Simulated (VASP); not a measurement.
Input of a VASP 6.6.1 run:

INCAR

```
SYSTEM = ScAg3
PREC = Accurate ; ENCUT = 500
EDIFF = 1E-6 ; ISMEAR = 1
SIGMA = 0.05 ; LREAL = .False.
LASPH = .True. ; NELM = 120
ALGO = Normal ; ISIF = 2
LWAVE = .False. ; LCHARG = .False.
NBANDS = 30 ; GGA_COMPAT = .False.
```

File KPOINTS:

```
regular mesh
0
Gamma
  5 5 5
  0 0 0
```

The input POSCAR:

```
ScAg3
1.0
    4.1027250049      0.0000000000      0.0000000000
    0.0000000000      4.1027250049      0.0000000000
    0.0000000000      0.0000000000      4.1027250049
Sc Ag
1 3
Direct
    0.0000000000      0.0000000000      0.0000000000
    0.0000000000      0.5000000000      0.5000000000
    0.5000000000      0.0000000000      0.5000000000
    0.5000000000      0.5000000000      0.0000000000
```

Potentials or basis: VASP PAW LDA potentials, release 64 (Sc_sv, Ag).

Run with:

```console
$ cat potpaw_LDA.64/Sc_sv/POTCAR potpaw_LDA.64/Ag/POTCAR > POTCAR
$ mpirun -np 1 vasp_std > vasp.out
```

**Question.** What does it give for the pressure?

**Answer.** 0.3 GPa.

**Question.** What does it give for the band gap on the k mesh?

**Answer.** Zero (bands 22 and 23 overlap by 1.41 eV).

Cost: the LDA single point behind this (4 atoms in its input) took 21 s on one MPI rank of Intel Xeon (Emerald Rapids). The host was shared, so the time is rough.
